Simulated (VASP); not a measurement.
Here is a VASP 6.6.1 calculation.

INCAR

```
SYSTEM = MoS2
PREC     = Accurate       ! precision mode
ENCUT    = 520            ! plane-wave cutoff, eV
EDIFF    = 1E-6           ! SCF threshold, eV
ISMEAR   = 0              ! smearing method
SIGMA    = 0.05           ! smearing width, eV
LREAL    = .False.        ! projectors in reciprocal space
LASPH    = .True.         ! aspherical terms in the spheres
NELM     = 100            ! most SCF steps
ALGO     = Normal         ! electronic algorithm
ISIF     = 2              ! what is computed and relaxed
LWAVE    = .False.        ! write WAVECAR
LCHARG   = .False.        ! write CHGCAR
GGA      = PS             ! functional
NBANDS   = 49             ! bands
```

Contents of KPOINTS:

```
regular mesh
0
Gamma
  12 12 1
  0 0 0
```

The input POSCAR:

```
MoS2
1.0
    3.1407285108      0.0000000000      0.0000000000
   -1.5703642554      2.7199506767      0.0305994451
    0.0000000000      0.3151564481     28.0139064959
Mo S
3 6
Direct
    0.6666666667      0.3333333333      0.0000000000
    0.3333333333      0.6666666667      0.7755311770
    0.3333333333      0.6666666667      0.2244688230
    0.3333333333      0.6666666667      0.0556609006
    0.6666666667      0.3333333333      0.8311968859
    0.6666666667      0.3333333333      0.2800842459
    0.3333333333      0.6666666667      0.9443390994
    0.6666666667      0.3333333333      0.7199157541
    0.6666666667      0.3333333333      0.1688031141
```

Potentials or basis: VASP PAW PBE potentials, release 64 (Mo_sv, S).

The run is started by

```bash
$ cat potpaw_PBE.64/Mo_sv/POTCAR potpaw_PBE.64/S/POTCAR > POTCAR
$ mpirun -np 1 vasp_std > vasp.out
```

Question: What does it give for the band gap on the k mesh?

Answer: 1.20 eV (least direct gap 1.76 eV).

Question: What does it give for the largest force?

Answer: 0.347 eV/Å.

Forces on the atoms (eV/Å):
```
Mo   0.000  0.018  0.000
Mo   0.000 -0.018  0.000
Mo   0.000 -0.019  0.001
S    0.000 -0.338  0.017
S    0.000 -0.319  0.018
S    0.000 -0.328  0.020
S    0.000  0.319 -0.016
S    0.000  0.346 -0.020
S    0.000  0.339 -0.019
```

Caveat: the cell differs from its parent crystal (strain +0.0225 x Voigt [0, 0, 0, 1, 0, 0]); there is no dipole correction, which matters where the two faces differ; the PAW data sets were made with another functional, which shifts forces and pressure a little.

Timing: the PBEsol single point behind this (9 atoms in its input) needed 9.6 min of wall time on one MPI rank of AMD EPYC 9R45 (Zen 5). The host was shared, so the time is rough.
